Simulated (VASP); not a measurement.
# P (Cmce) in VASP: a series of runs

The runs below take P through single point, with r2SCAN.

All numbers are computed with VASP 6.6.1; they aren't measurements. Logs are shortened: lines on timing, memory, paths and dates and some standing lists are left out, and cuts for length are marked.

## 1. The cell of the first run

The structure is orthorhombic, space group Cmce (No. 64). The conventional cell has a = 3.350 Å, b = 10.484 Å, c = 4.379 Å, α = 90.00°, β = 90.00°, γ = 90.00°. P (site symmetry m) has 3 P at 2.22 to 2.24 Å within 2.9 Å.

## 2. Single point, r2SCAN

POSCAR

```
P
1.0
    1.6747820000     -5.2420000000      0.0000000000
    1.6747820000      5.2420000000      0.0000000000
    0.0000000000      0.0000000000      4.3793000000
P
4
Direct
    0.8990242808      0.1009757192      0.0832248947
    0.6009757192      0.3990242808      0.5832248947
    0.1009757192      0.8990242808      0.9167751053
    0.3990242808      0.6009757192      0.4167751053
```

INCAR.step1

```
  ALGO = Normal
  EDIFF = 1E-4
  ENCUT = 520
  GGA = PE
  ISMEAR = 0
  LASPH = T
  LCHARG = F
  LREAL = F
  LWAVE = T
  NBANDS = 18
  NELM = 80
  PREC = Accurate
  SIGMA = 0.01
```

INCAR.step2

```
  ALGO = Normal
  EDIFF = 1E-6
  ENCUT = 520
  ISIF = 2
  ISMEAR = 0
  ISTART = 1
  LASPH = T
  LCHARG = F
  LMIXTAU = T
  LREAL = F
  LWAVE = F
  METAGGA = R2SCAN
  NBANDS = 18
  NELM = 80
  PREC = Accurate
  SIGMA = 0.01
```

KPOINTS

```
k-points
0
Gamma
  12 12 10
```

Potentials or basis: VASP PAW PBE potentials, release 64 (P).

Command:

```
$ cat potpaw_PBE.64/P/POTCAR > POTCAR
$ cp INCAR.step1 INCAR
$ mpirun -np 1 vasp_std > vasp.out
$ cp INCAR.step2 INCAR
$ mpirun -np 1 vasp_std > vasp.out
```

OUTCAR:

```text
EDIFF = 1E-6
   ENCUT = 520
   ISIF = 2
   ISMEAR = 0
   ISTART = 1
   LASPH = T
   LREAL = F
   METAGGA = R2SCAN
   NELM = 80
   PREC = Accurate

 ion  position               nearest neighbor table
   1  0.899  0.101  0.083-   4 2.22   4 2.22   3 2.24
   2  0.601  0.399  0.583-   3 2.22   3 2.22   4 2.24
   3  0.101  0.899  0.917-   2 2.22   2 2.22   1 2.24
   4  0.399  0.601  0.417-   1 2.22   1 2.22   2 2.24

  LATTYP: Found a base centered orthorhombic cell.
 ALAT       =     3.3495640000
 B/A-ratio  =     3.1299596007
 C/A-ratio  =     1.3074238916

  Lattice vectors:

 A1 = (   1.6747820000,  -5.2420000000,   0.0000000000)
 A2 = (   1.6747820000,   5.2420000000,   0.0000000000)
 A3 = (   0.0000000000,   0.0000000000,   4.3793000000)

Analysis of symmetry for initial positions (statically):
=====================================================================
 Subroutine PRICEL returns:
 Original cell was already a primitive cell.

 Routine SETGRP: Setting up the symmetry group for a
 base centered orthorhombic supercell.

 Subroutine GETGRP returns: Found  8 space group operations
 (whereof  4 operations were pure point group operations)
 out of a pool of  8 trial point group operations.

The static configuration has the point symmetry C_2h.
 The point group associated with its full space group is D_2h.

Analysis of symmetry for dynamics (positions and initial velocities):
=====================================================================
 Subroutine PRICEL returns:
 Original cell was already a primitive cell.

 Routine SETGRP: Setting up the symmetry group for a
 base centered orthorhombic supercell.

 Subroutine GETGRP returns: Found  8 space group operations
 (whereof  4 operations were pure point group operations)
 out of a pool of  8 trial point group operations.

The dynamic configuration has the point symmetry C_2h.
 The point group associated with its full space group is D_2h.

 Subroutine INISYM returns: Found  8 space group operations
 (whereof  4 operations are pure point group operations),
 and found     1 'primitive' translations

----------------------------------------------------------------------------------------

                                     Primitive cell

  volume of cell :      76.8936

  direct lattice vectors                    reciprocal lattice vectors
     1.674782000 -5.242000000  0.000000000     0.298546318 -0.095383441  0.000000000
     1.674782000  5.242000000  0.000000000     0.298546318  0.095383441  0.000000000
     0.000000000  0.000000000  4.379300000     0.000000000  0.000000000  0.228346996

  length of vectors
     5.503040864  5.503040864  4.379300000     0.313413313  0.313413313  0.228346996

  position of ions in fractional coordinates (direct lattice)
     0.899024281  0.100975719  0.083224895
     0.600975719  0.399024281  0.583224895
     0.100975719  0.899024281  0.916775105
     0.399024281  0.600975719  0.416775105

  ion indices of the primitive-cell ions
   primitive index   ion index
                 1           1
                 2           2
                 3           3
                 4           4

----------------------------------------------------------------------------------------

 KPOINTS: k-points

Automatic generation of k-mesh.
 Grid dimensions read from file:
 generate k-points for:   12   12   10

 Generating k-lattice:

  Cartesian coordinates                     Fractional coordinates (reciprocal lattice)
     0.024878860 -0.007948620  0.000000000     0.083333333  0.000000000  0.000000000
     0.024878860  0.007948620  0.000000000     0.000000000  0.083333333  0.000000000
     0.000000000  0.000000000  0.022834700     0.000000000  0.000000000  0.100000000

  Length of vectors
     0.026117776  0.026117776  0.022834700

  Shift w.r.t. Gamma in fractional coordinates (k-lattice)
     0.000000000  0.000000000  0.000000000

 Subroutine IBZKPT returns following result:
 ===========================================

 Found    258 irreducible k-points:

 Following reciprocal coordinates:
            Coordinates               Weight
  0.000000  0.000000  0.000000      1.000000
  0.083333  0.000000  0.000000      4.000000
  0.166667  0.000000  0.000000      4.000000
  0.250000  0.000000  0.000000      4.000000
  0.333333 -0.000000  0.000000      4.000000
  0.416667  0.000000  0.000000      4.000000
[... 16 lines left out ...]
  0.500000  0.166667  0.000000      4.000000
 -0.416667  0.166667  0.000000      4.000000
 [... further k-points ...]
   k-points           NKPTS =    258   k-points in BZ     NKDIM =    258   number of bands    NBANDS=     18
   number of dos      NEDOS =    301   number of ions     NIONS =      4
   total plane-waves  NPLWV =  63504
   dimension x,y,z NGX =    42 NGY =   42 NGZ =   36
   dimension x,y,z NGXF=    84 NGYF=   84 NGZF=   72
   ions per type =               4
   NGX,Y,Z   is equivalent  to a cutoff of  12.69, 12.69, 13.67 a.u.
   NGXF,Y,Z  is equivalent  to a cutoff of  25.38, 25.38, 27.33 a.u.
 SYSTEM =  unknown system
   PREC   = accura    normal or accurate (medium, high low for compatibility)
   ISTART =      1    job   : 0-new  1-cont  2-samecut
   ICHARG =      0    charge: 1-file 2-atom 10-const
   ISPIN  =      1    spin polarized calculation?
   LNONCOLLINEAR =      F non collinear calculations
   LSORBIT =      F    spin-orbit coupling
   LASPH  =      T    aspherical Exc in radial PAW
   ENCUT  =  520.0 eV  38.22 Ry    6.18 a.u.  10.23 10.23  8.14*2*pi/ulx,y,z
   NELM   =     80;   NELMIN=  2; NELMDL=  0     # of ELM steps
   EDIFF  = 0.1E-05   stopping-criterion for ELM
   LREAL  =      F    real-space projection
   EDIFFG = 0.1E-04   stopping-criterion for IOM
   NSW    =      0    number of steps for IOM
   IBRION =     -1    ionic relax: 0-MD 1-quasi-New 2-CG
   NFREE  =      0    steps in history (QN), initial steepest desc. (CG)
   ISIF   =      2    stress and relaxation
   ISYM   =      2    0-nonsym 1-usesym 2-fastsym
   POTIM  = 0.5000    time-step for ionic-motion
   TEBEG  =    0.0;   TEEND  =   0.0 temperature during run
   PSTRESS=    0.0 pullay stress
   NELECT =      20.0000    total number of electrons
   NUPDOWN=      -1.0000    fix difference up-down
   EMIN   =  10.00;   EMAX   =-10.00  energy-range for DOS
   EFERMI =   0.00;   METHOD = LEGACY
   ISMEAR =     0;   SIGMA  =   0.01  broadening in eV -4-tet -1-fermi 0-gaus
   EFERMI_NEDOS =   21; number of points for ismear=-14 and -15
   IALGO  =     38    algorithm
   IMIX   =      4    mixing-type and parameters
     AMIX     =   0.40;   BMIX     =  1.00
     AMIX_MAG =   1.60;   BMIX_MAG =  1.00
  volume/ion in A,a.u.               =      19.22       129.73
  Fermi-wavevector in a.u.,A,eV,Ry     =   1.045013  1.974787 14.858258  1.092051
  Thomas-Fermi vector in A             =   2.179790
   LORBIT       =      0    0 simple, 1 ext, 2 COOP (PROOUT), +10 PAW based schemes
   METAGGA = R2SCAN    functional components
   LHFCALC =     F    Hartree Fock is set to
   AEXX    =    0.0000 exact exchange contribution
   IVDW    =     0    specifies the selected vdW correction
   LEPSILON=     F    determine dielectric tensor
   LRPA    =     F    only Hartree local field effects (RPA)
 non-spin polarized calculation
 Gauss-broadening in eV      SIGMA  =   0.01
  energy-cutoff  :      520.00
  volume of cell :       76.89
 maximum number of plane-waves:      2096
 NGX is ok and might be reduce to    42

 number of electron      20.0000000 magnetization

 Free energy of the ion-electron system (eV)
  ---------------------------------------------------
  ext. energy  EPLUGINS =         0.00000000
  ---------------------------------------------------
  free energy    TOTEN  =       -35.88110989 eV

  energy without entropy =      -35.88110692  energy(sigma->0) =      -35.88110841

 E-fermi :   6.6805     XC(G=0): -10.2349

 val. band max:        6.6706715914   @ k =   0.5000   0.5000   0.0000
 cond. band min:       6.6903748387   @ k =   0.5000   0.5000   0.0000
 fundamental gap:      0.0197032473
 Fermi energy:         6.6805232140

 k-point     1 :       0.0000    0.0000    0.0000
  band No.  band energies     occupation
      1     -10.1936      2.00000
      2      -7.0051      2.00000
      3      -3.6072      2.00000
      4      -0.8167      2.00000
      5       1.3876      2.00000
      6       1.6750      2.00000
[... 10 lines left out ...]
     17      14.1199      0.00000
     18      14.3626      0.00000

 k-point     2 :       0.0833    0.0000    0.0000
  band No.  band energies     occupation
      1     -10.1053      2.00000
      2      -6.9266      2.00000
      3      -3.6693      2.00000
      4      -0.7341      2.00000
      5       1.3683      2.00000
      6       1.4570      2.00000
[... 10 lines left out ...]
     17      13.2543      0.00000
     18      14.1037      0.00000

 k-point     3 :       0.1667    0.0000    0.0000
  band No.  band energies     occupation
      1      -9.8418      2.00000
      2      -6.6908      2.00000
      3      -3.9129      2.00000
      4      -0.4919      2.00000
      5       0.4399      2.00000
      6       0.8174      2.00000
[... 10 lines left out ...]
     17      11.8995      0.00000
     18      14.0149      0.00000

 k-point     4 :       0.2500    0.0000    0.0000
  band No.  band energies     occupation
      1      -9.4072      2.00000
      2      -6.2973      2.00000
      3      -4.4494      2.00000
      4      -0.7720      2.00000
      5      -0.1116      2.00000
      6       0.3441      2.00000
[... 375 lines left out ...]
      4      -2.9153      2.00000
      5       0.4980      2.00000
      6       0.9897      2.00000
[... 10 lines left out ...]
     17      13.5096      0.00000
     18      13.7757      0.00000

 k-point    23 :       0.5000    0.1667    0.0000
  band No.  band energies     occupation
      1      -8.7037      2.00000
      2      -6.0157      2.00000
      3      -5.3274      2.00000
      4      -1.7884      2.00000
      5       0.2893      2.00000
      6       0.7157      2.00000
[... 10 lines left out ...]
     17      13.4484      0.00000
     18      13.7128      0.00000

 k-point    24 :      -0.4167    0.1667    0.0000
  band No.  band energies     occupation
      1      -9.3052      2.00000
      2      -6.5614      2.00000
      3      -4.4682      2.00000
      4      -0.6336      2.00000
      5       0.2587      2.00000
      6       0.3457      2.00000
[... 10 lines left out ...]
     17      11.9644      0.00000
     18      12.9023      0.00000

 [... further k-points ...]
[... 5 lines left out ...]
  --------------------------------------------------------------------------------------
  -------------------------------------------------------------------------------------
  Total       -0.9021509      0.6887054      0.4129293      0.0000000      0.0000000      0.0000000
  in kB      -18.7974854     14.3500713      8.6039192      0.0000000      0.0000000      0.0000000
  external PRESSURE =       1.3855017 kB  Pullay stress =       0.0000000 kB

 VOLUME and BASIS-vectors are now :
 -----------------------------------------------------------------------------
  energy-cutoff  :      520.00
  volume of cell :       76.89
      direct lattice vectors                 reciprocal lattice vectors
     1.674782000 -5.242000000  0.000000000     0.298546318 -0.095383441  0.000000000
     1.674782000  5.242000000  0.000000000     0.298546318  0.095383441  0.000000000
     0.000000000  0.000000000  4.379300000     0.000000000  0.000000000  0.228346996

 POSITION                                       TOTAL-FORCE (eV/Angst)
 -----------------------------------------------------------------------------------
      1.67478     -4.18337      0.36447         0.000000     -0.063927      0.074281
      1.67478     -1.05863      2.55412         0.000000      0.063927      0.074281
      1.67478      4.18337      4.01483         0.000000      0.063927     -0.074281
      1.67478      1.05863      1.82518         0.000000     -0.063927     -0.074281
 -----------------------------------------------------------------------------------
    total drift:                                0.000000     -0.000000      0.000000

  FREE ENERGIE OF THE ION-ELECTRON SYSTEM (eV)
  ---------------------------------------------------
  free  energy   TOTEN  =       -35.8811098937 eV

  energy  without entropy=      -35.8811069249  energy(sigma->0) =      -35.88110841
```

Run time: 11 min. Hardware: 1 thread of Intel Xeon 6975P-C (Granite Rapids), shared host; peak memory 0.41 GiB.

What came out:

- Free energy: -35.8811 eV
- Pressure: 0.1 GPa
- Largest force: 0.098 eV/Å
- Band gap on the k mesh: 0.02 eV

Forces in eV/Å, atoms in the order of the input:
```
P    0.000 -0.064  0.074
P    0.000  0.064  0.074
P    0.000  0.064 -0.074
P    0.000 -0.064 -0.074
```

Levels at points of the mesh, in eV from the valence-band top:
```tsv
k point	band 7	band 8	band 9	band 10	band 11	band 12	band 13	band 14
(0.00, 0.00, 0.00)	-4.75	-3.18	-3.11	-1.62	0.69	0.93	1.69	2.87
(0.50, 0.00, 0.00)	-3.75	-3.75	-2.99	-2.99	0.84	0.84	1.28	1.28
(0.50, 0.50, 0.00)	-4.93	-2.88	-1.81	0.00	0.02	0.49	2.04	2.67
(0.00, 0.00, 0.50)	-3.84	-3.84	-1.68	-1.68	1.27	1.27	2.46	2.46
(0.50, 0.00, 0.50)	-5.95	-5.95	-2.26	-2.26	1.68	1.68	3.97	3.97
(0.50, 0.50, 0.50)	-2.95	-2.95	-1.97	-1.97	1.27	1.27	2.69	2.69
```

Caveat: the PAW data sets were made with another functional, which shifts forces and pressure a little.

## 3. Single point, r2SCAN

POSCAR

```
P
1.0
    1.6582000000     -5.2944200000      0.0000000000
    1.6582000000      5.2944200000      0.0000000000
    0.0000000000      0.0000000000      4.3793000000
P
4
Direct
    0.8998099866      0.1001900134      0.0827835478
    0.6001900134      0.3998099866      0.5827835478
    0.1001900134      0.8998099866      0.9172164522
    0.3998099866      0.6001900134      0.4172164522
```

INCAR.step1

```
ALGO = Normal
EDIFF = 1E-4
ENCUT = 520
GGA = PE
ISMEAR = 0
LASPH = T
LCHARG = F
LREAL = F
LWAVE = T
NBANDS = 18
NELM = 100
PREC = Accurate
SIGMA = 0.01
```

INCAR.step2

```
ALGO = Normal
EDIFF = 1E-6
ENCUT = 520
ISIF = 2
ISMEAR = 0
ISTART = 1
LASPH = T
LCHARG = F
LMIXTAU = T
LREAL = F
LWAVE = F
METAGGA = R2SCAN
NBANDS = 18
NELM = 100
PREC = Accurate
SIGMA = 0.01
```

KPOINTS is that of step 2.

Potentials or basis: VASP PAW PBE potentials, release 64 (P).

Command:

```
$ cat potpaw_PBE.64/P/POTCAR > POTCAR
$ cp INCAR.step1 INCAR
$ mpirun -np 1 vasp_std > vasp.out
$ cp INCAR.step2 INCAR
$ mpirun -np 1 vasp_std > vasp.out
```

Wall time 14 min (1 thread of Intel Xeon 6975P-C (Granite Rapids), shared host); peak memory 0.42 GiB.

Results (log left out):

* Free energy: -35.8927 eV
* Pressure: 0.8 GPa
* Largest force: 0.102 eV/Å
* Band gap on the k mesh: 0.11 eV

Forces on the atoms (eV/Å):
```
P    0.000 -0.064  0.080
P    0.000  0.064  0.080
P    0.000  0.064 -0.080
P    0.000 -0.064 -0.080
```

Stress tensor (GPa, compression positive):
```
0.06 0.00 0.00
0.00 0.94 0.00
0.00 0.00 1.32
```

Levels at points of the mesh, in eV from the valence-band top:
| k point | band 7 | band 8 | band 9 | band 10 | band 11 | band 12 | band 13 | band 14 |
| --- | --- | --- | --- | --- | --- | --- | --- | --- |
| (0.00, 0.00, 0.00) | -4.52 | -3.07 | -2.95 | -1.47 | 0.74 | 1.15 | 1.97 | 3.10 |
| (0.50, 0.00, 0.00) | -3.64 | -3.64 | -2.87 | -2.87 | 0.93 | 0.93 | 1.38 | 1.38 |
| (0.50, 0.50, 0.00) | -4.68 | -2.68 | -1.81 | 0.00 | 0.11 | 0.76 | 2.33 | 2.92 |
| (0.00, 0.00, 0.50) | -3.62 | -3.62 | -1.53 | -1.53 | 1.55 | 1.55 | 2.71 | 2.71 |
| (0.50, 0.00, 0.50) | -5.84 | -5.84 | -2.15 | -2.15 | 1.78 | 1.78 | 4.11 | 4.11 |
| (0.50, 0.50, 0.50) | -2.92 | -2.92 | -1.84 | -1.84 | 1.47 | 1.47 | 2.79 | 2.79 |

Caveat: the PAW data sets were made with another functional, which shifts forces and pressure a little. A k mesh can miss the band edges.
